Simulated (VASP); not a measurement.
# Cu (I4/mmm) in VASP: notebook

Runs on Cu. Level: PBEsol. Tasks: elastic constants.

All numbers are computed with VASP 6.6.1; they aren't measurements. Logs are shortened: lines on timing, memory, paths and dates and some standing lists are left out, and cuts for length are marked.

## (1) The cell of the first run

It takes space group I4/mmm (No. 139, tetragonal). The conventional cell has a = 2.846 Å, b = 2.846 Å, c = 2.714 Å, α = 90.00°, β = 90.00°, γ = 90.00°. Within 3.2 Å of Cu (site symmetry 4/mmm) lie 14 Cu at 2.43 to 2.85 Å.

## (2) Elastic constants, PBEsol

INCAR

```
ALGO = Fast
EDIFF = 1E-8
ENCUT = 600
GGA = PS
IBRION = 6
ISIF = 3
ISMEAR = -1
LASPH = T
LCHARG = F
LREAL = F
LWAVE = F
NBANDS = 12
NELM = 100
NFREE = 2
NSW = 1
POTIM = 0.015
PREC = Accurate
SIGMA = 0.15
```

KPOINTS

```
k-points
0
Gamma
  24 24 24
```

POSCAR

```
Cu
1.0
   -1.4230554390      1.4230554390      1.3569064082
    1.4230554390     -1.4230554390      1.3569064082
    1.4230554390      1.4230554390     -1.3569064082
Cu
1
Direct
    0.0000000000      0.0000000000      0.0000000000
```

Potentials or basis: VASP PAW PBE potentials, release 64 (Cu).

Started as:

```
> cat potpaw_PBE.64/Cu/POTCAR > POTCAR
> mpirun -np 1 vasp_std > vasp.out
```

OUTCAR:

```text
EDIFF = 1E-8
   ENCUT = 600
   GGA = PS
   IBRION = 6
   ISIF = 3
   ISMEAR = -1
   LASPH = T
   LREAL = F
   NELM = 100
   NFREE = 2
   NSW = 1
   POTIM = 0.015
   PREC = Accurate

 ion  position               nearest neighbor table
   1  0.000  0.000  0.000-

  LATTYP: Found a body centered tetragonal cell.
 ALAT       =     2.8461108780
 C/A-ratio  =     0.9535161955

  Lattice vectors:

 A1 = (  -1.4230554390,   1.4230554390,   1.3569064082)
 A2 = (   1.4230554390,  -1.4230554390,   1.3569064082)
 A3 = (   1.4230554390,   1.4230554390,  -1.3569064082)

Analysis of symmetry for initial positions (statically):
=====================================================================
 Subroutine PRICEL returns:
 Original cell was already a primitive cell.

 Routine SETGRP: Setting up the symmetry group for a
 body centered tetragonal supercell.

 Subroutine GETGRP returns: Found 16 space group operations
 (whereof 16 operations were pure point group operations)
 out of a pool of 16 trial point group operations.

The static configuration has the point symmetry D_4h.

Analysis of symmetry for dynamics (positions and initial velocities):
=====================================================================
 Subroutine PRICEL returns:
 Original cell was already a primitive cell.

 Routine SETGRP: Setting up the symmetry group for a
 body centered tetragonal supercell.

 Subroutine GETGRP returns: Found 16 space group operations
 (whereof 16 operations were pure point group operations)
 out of a pool of 16 trial point group operations.

The dynamic configuration has the point symmetry D_4h.

 Subroutine INISYM returns: Found 16 space group operations
 (whereof 16 operations are pure point group operations),
 and found     1 'primitive' translations

----------------------------------------------------------------------------------------

                                     Primitive cell

  volume of cell :      10.9914

  direct lattice vectors                    reciprocal lattice vectors
    -1.423055439  1.423055439  1.356906408     0.000000000  0.351356656  0.368485252
     1.423055439 -1.423055439  1.356906408     0.351356656  0.000000000  0.368485252
     1.423055439  1.423055439 -1.356906408     0.351356656  0.351356656  0.000000000

  length of vectors
     2.427214157  2.427214157  2.427214157     0.509149173  0.509149173  0.496893348

  position of ions in fractional coordinates (direct lattice)
     0.000000000  0.000000000  0.000000000

  ion indices of the primitive-cell ions
   primitive index   ion index
                 1           1

----------------------------------------------------------------------------------------

 KPOINTS: k-points

Automatic generation of k-mesh.
 Grid dimensions read from file:
 generate k-points for:   24   24   24

 Generating k-lattice:

  Cartesian coordinates                     Fractional coordinates (reciprocal lattice)
     0.000000000  0.014639861  0.015353552     0.041666667  0.000000000  0.000000000
     0.014639861  0.000000000  0.015353552     0.000000000  0.041666667  0.000000000
     0.014639861  0.014639861  0.000000000     0.000000000  0.000000000  0.041666667

  Length of vectors
     0.021214549  0.021214549  0.020703889

[... 98 lines left out ...]
  ext. energy  EPLUGINS =         0.00000000
  ---------------------------------------------------
  free energy    TOTEN  =        -4.27350605 eV

  energy without entropy =       -4.25060937  energy(sigma->0) =       -4.26205771

------------------------ aborting loop because EDIFF is reached ----------------------------------------

  FORCE on cell =-STRESS in cart. coord.  units (eV):
  Direction    XX          YY          ZZ          XY          YZ          ZX
  --------------------------------------------------------------------------------------
  -------------------------------------------------------------------------------------
  Total        0.4670307      0.4670307      0.4684290      0.0000000      0.0000000      0.0000000
  in kB       68.0773278     68.0773278     68.2811535      0.0000000      0.0000000      0.0000000
  external PRESSURE =      68.1452697 kB  Pullay stress =       0.0000000 kB
[... 86 lines left out ...]
  FREE ENERGIE OF THE ION-ELECTRON SYSTEM (eV)
  ---------------------------------------------------
  free  energy   TOTEN  =        -4.2650441963 eV

  energy  without entropy=       -4.2424185431  energy(sigma->0) =       -4.25373137

[... ionic steps 4 to 14 ...]

--------------------------------------- Ionic step       15  -------------------------------------------

 number of electron      11.0000004 magnetization

------------------------ aborting loop because EDIFF is reached ----------------------------------------
[... 65 lines left out ...]
--------------------------------------- Ionic step       17  -------------------------------------------

 number of electron      10.9999997 magnetization

 Free energy of the ion-electron system (eV)
  ---------------------------------------------------
  ext. energy  EPLUGINS =         0.00000000
  ---------------------------------------------------
  free energy    TOTEN  =        -4.27350126 eV

  energy without entropy =       -4.25060465  energy(sigma->0) =       -4.26205296

 E-fermi :   8.3220     XC(G=0): -13.3344

 val. band max:        8.3194039653   @ k =  -0.4167   0.5000   0.0417
 cond. band min:       8.3253472530   @ k =  -0.3333   0.3333   0.2917
 fundamental gap:      0.0059432877
 Fermi energy:         8.3219987866

 k-point     1 :       0.0000    0.0000    0.0000
  band No.  band energies     occupation
      1      -1.6237      2.00000
      2       4.8458      2.00000
      3       5.0564      2.00000
      4       5.0564      2.00000
      5       5.9899      2.00000
      6       6.2144      2.00000
      7      33.5841      0.00000
      8      33.5842      0.00000
      9      34.8519      0.00000
     10      37.9001      0.00000
     11      38.1815      0.00000
     12      38.1816      0.00000
[... 331 lines left out ...]
 k-point    24 :       0.4583    0.0417   -0.0000
  band No.  band energies     occupation
      1       2.8881      2.00000
      2       4.1097      2.00000
      3       6.0543      2.00000
      4       6.2722      2.00000
      5       6.7484      1.99994
      6       7.8593      1.91252
      7      13.3846      0.00000
      8      25.4018      0.00000
      9      26.1538      0.00000
     10      30.6571      0.00000
     11      33.8965      0.00000
     12      42.7273      0.00000

 [... further k-points ...]

------------------------ aborting loop because EDIFF is reached ----------------------------------------

  FORCE on cell =-STRESS in cart. coord.  units (eV):
  Direction    XX          YY          ZZ          XY          YZ          ZX
  --------------------------------------------------------------------------------------
  -------------------------------------------------------------------------------------
  Total        0.4688412      0.4688412      0.4702043      0.0000000      0.0000000      0.0000000
  in kB       68.3412313     68.3412313     68.5399336      0.0000000      0.0000000      0.0000000
  external PRESSURE =      68.4074654 kB  Pullay stress =       0.0000000 kB
[... 16 lines left out ...]
  FREE ENERGIE OF THE ION-ELECTRON SYSTEM (eV)
  ---------------------------------------------------
  free  energy   TOTEN  =        -4.2735012636 eV

  energy  without entropy=       -4.2506046475  energy(sigma->0) =       -4.26205296

 INTERNAL STRAIN TENSORS FROM STRAINED CELLS
 ============================================

 INTERNAL STRAIN TENSOR FOR ION    1 for displacements in x,y,z  (eV/Angst):
          X           Y           Z          XY          YZ          ZX
  --------------------------------------------------------------------------------
  x     0.00000     0.00000    -0.00000    -0.00000    -0.00000     0.00000
  y    -0.00000    -0.00000     0.00000     0.00000    -0.00000    -0.00000
  z     0.00000    -0.00000    -0.00000     0.00000    -0.00000     0.00000

 INTERNAL STRAIN TENSORS FROM DISPLACED ATOMS
 ============================================

 INTERNAL STRAIN TENSOR FOR ION    1 for displacements in x,y,z  (eV/Angst):
          X           Y           Z          XY          YZ          ZX
  --------------------------------------------------------------------------------
  x     0.00000     0.00000     0.00000     0.00000     0.00000     0.00000
  y     0.00000     0.00000     0.00000     0.00000     0.00000     0.00000
  z     0.00000     0.00000     0.00000     0.00000     0.00000     0.00000

 Eigenvectors and eigenvalues of the dynamical matrix
 ----------------------------------------------------

   1 f/i=    0.000000 THz     0.000000 2PiTHz    0.000000 cm-1     0.000000 meV
             X         Y         Z           dx          dy          dz
      0.000000  0.000000  0.000000     0.000000    1.000000    0.000000

   2 f/i=    0.000000 THz     0.000000 2PiTHz    0.000000 cm-1     0.000000 meV
             X         Y         Z           dx          dy          dz
      0.000000  0.000000  0.000000     1.000000    0.000000    0.000000

   3 f/i=    0.000000 THz     0.000000 2PiTHz    0.000000 cm-1     0.000000 meV
             X         Y         Z           dx          dy          dz
      0.000000  0.000000  0.000000     0.000000    0.000000    1.000000

--------------------------------------------------------------------------------------------------------

 ELASTIC MODULI CONTR FROM IONIC RELAXATION (kBar)
 Direction    XX          YY          ZZ          XY          YZ          ZX
 --------------------------------------------------------------------------------
 XX           0.0000      0.0000      0.0000      0.0000      0.0000      0.0000
 YY           0.0000      0.0000      0.0000      0.0000      0.0000      0.0000
 ZZ           0.0000      0.0000      0.0000      0.0000      0.0000      0.0000
 XY           0.0000      0.0000      0.0000      0.0000      0.0000      0.0000
 YZ           0.0000      0.0000      0.0000      0.0000      0.0000      0.0000
 ZX           0.0000      0.0000      0.0000      0.0000      0.0000      0.0000
 --------------------------------------------------------------------------------

 TOTAL ELASTIC MODULI (kBar)
 Direction    XX          YY          ZZ          XY          YZ          ZX
 --------------------------------------------------------------------------------
 XX        1782.6764   2045.7019   1874.7250      0.0000     -0.0000      0.0000
 YY        2045.7019   1782.6764   1874.7250      0.0000      0.0000      0.0000
 ZZ        1874.7250   1874.7250   2005.4869      0.0000     -0.0000      0.0000
 XY           0.0000      0.0000      0.0000   1385.1932      0.0000      0.0000
 YZ          -0.0000      0.0000     -0.0000      0.0000   1218.1550      0.0000
 ZX           0.0000      0.0000      0.0000      0.0000      0.0000   1218.1549
 --------------------------------------------------------------------------------
```

Run time: 82 min. Hardware: 1 thread of AMD EPYC 9755, shared host; peak memory 0.99 GiB.

What came out:

```yaml
Voigt_bulk_modulus: 197 GPa
```

Elastic tensor in Voigt notation (GPa, in the Cartesian axes of the cell as first typed):
```
185 211 194   0   0   0
211 185 194   0   0   0
194 194 207   0   0   0
  0   0   0 122   0   0
  0   0   0   0 122   0
  0   0   0   0   0 139
```

Clamped-ion elastic tensor (GPa):
```
185 211 194   0   0   0
211 185 194   0   0   0
194 194 207   0   0   0
  0   0   0 122   0   0
  0   0   0   0 122   0
  0   0   0   0   0 139
```

Pressure term: the cell is under a pressure of 6.8 GPa, the mean of the first three numbers on OUTCAR's first "in kB" line. By convention, VASP's IBRION = 6 tables give the curvature of the energy in logarithmic strain, while the moduli and stability follow from the slopes of stress against strain. In a stressed cell the two differ by the pressure in the nine constants of the upper-left block (C11, C12, …, C33). So 6.8 GPa was added to those nine, and the others, such as C44, are unchanged. That makes C11 185 GPa in place of 178, and the Voigt bulk modulus 197 GPa in place of 191. The table in the OUTCAR excerpt is as VASP printed it.

Caveat: the cell is under stress, which shifts elastic constants; the elastic tensor has a negative eigenvalue, so either the cell is unstable as it stands or the mesh is too thin; the PAW data sets were made with another functional, which shifts forces and pressure a little.

## (3) Elastic constants, PBEsol

This run uses another cell than the first one, of 11.37 Å³/atom.

INCAR

```
SYSTEM = Cu
PREC     = Accurate       ! precision mode
ENCUT    = 600            ! plane-wave cutoff, eV
EDIFF    = 1E-8           ! SCF threshold, eV
ISMEAR   = -1             ! smearing method
SIGMA    = 0.15           ! smearing width, eV
LREAL    = .False.        ! projectors in reciprocal space
LASPH    = .True.         ! aspherical terms in the spheres
NELM     = 100            ! most SCF steps
ALGO     = Normal         ! electronic algorithm
ISIF     = 3              ! what is computed and relaxed
LWAVE    = .False.        ! write WAVECAR
LCHARG   = .False.        ! write CHGCAR
GGA      = PS             ! functional
IBRION   = 6              ! ionic algorithm
NFREE    = 2            
POTIM    = 0.015          ! step
NSW      = 1              ! ionic steps
```

KPOINTS

```
regular mesh
0
Gamma
  24 24 24
  0 0 0
```

POSCAR

```
Cu
1.0
   -1.4441399123      1.4441399123      1.3626454400
    1.4441399123     -1.4441399123      1.3626454400
    1.4441399123      1.4441399123     -1.3626454400
Cu
1
Direct
    0.0000000000      0.0000000000      0.0000000000
```

Potentials or basis: VASP PAW PBE potentials, release 64 (Cu).

Started as:

```
> cat potpaw_PBE.64/Cu/POTCAR > POTCAR
> mpirun -np 1 vasp_std > vasp.out
```

Wall time 48 min (1 thread of Oxide Virtual Turin-like, shared host); peak memory 0.92 GiB.

The run converged. Its results:

```
Voigt bulk modulus : 165 GPa
```

Elastic tensor in Voigt notation (GPa, in the Cartesian axes of the cell as first typed):
```
150 179 162   0   0   0
179 150 162   0   0   0
162 162 179   0   0   0
  0   0   0 105   0   0
  0   0   0   0 105   0
  0   0   0   0   0 124
```

Clamped-ion elastic tensor (GPa):
```
150 179 162   0   0   0
179 150 162   0   0   0
162 162 179   0   0   0
  0   0   0 105   0   0
  0   0   0   0 105   0
  0   0   0   0   0 124
```

Pressure term: here the cell is under a pressure of 0.79 GPa, so 0.79 GPa was added to the nine constants of the upper-left block (C11, C12, …, C33).

Caveat: the elastic tensor has a negative eigenvalue, so either the cell is unstable as it stands or the mesh is too thin; the PAW data sets were made with another functional, which shifts forces and pressure a little.
